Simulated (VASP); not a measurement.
**SnO (rocksalt type): electric field gradients with PBE**

Crystal: SnO (rocksalt type).

```
CELL_PARAMETERS angstrom
0.00000 2.53748 2.53748
2.53748 0.00000 2.53748
2.53748 2.53748 0.00000
ATOMIC_POSITIONS crystal
Sn 0.00000 0.00000 0.00000
O 0.50000 0.50000 0.50000
```

This cell differs from its parent crystal: volume scaled by 0.975.

```json
{
  "Program": "VASP 6.6.1",
  "Task": "electric field gradients",
  "Functional": "PBE",
  "Potentials or basis": "VASP PAW PBE potentials, release 64 (Sn_d, O)",
  "Cutoff": "520 eV",
  "k mesh": "14 × 14 × 14",
  "Occupations": "fermi-dirac, width 0.03 eV",
  "Spin": "no spin polarisation",
  "Dipole correction": "no",
  "Further INCAR settings": "ALGO = Normal; EDIFF = 1e-08; NBANDS = 17"
}
```

The pressure is 2.5 GPa. The band gap on the k mesh is 0.10 eV, direct.

Levels at points of the mesh, in eV from the valence-band top:
```
           k point  band 7  band 8  band 9  band 10  band 11  band 12  band 13  band 14
(0.00, 0.00, 0.00)   -6.81   -3.41   -3.41    -3.41     7.64     7.64     7.64     9.98
(0.50, 0.00, 0.00)   -8.54   -3.21   -3.21    -0.90     0.66     4.23     4.23     9.50
(0.50, 0.50, 0.00)   -6.58   -4.75   -4.51    -4.51     3.44     5.04     5.75     5.75
```

Run time: 44 s on 1 thread of Intel(R) Xeon(R) 6975P-C (Granite Rapids), on a shared host, peak memory 0.18 GiB.

Caveat: without QUAD_EFG the Cq values of the log hold for a quadrupole moment of 1 mb, not for the nuclei; spin-orbit coupling is left out, which moves the levels of the heavy elements. A k mesh can miss the band edges.
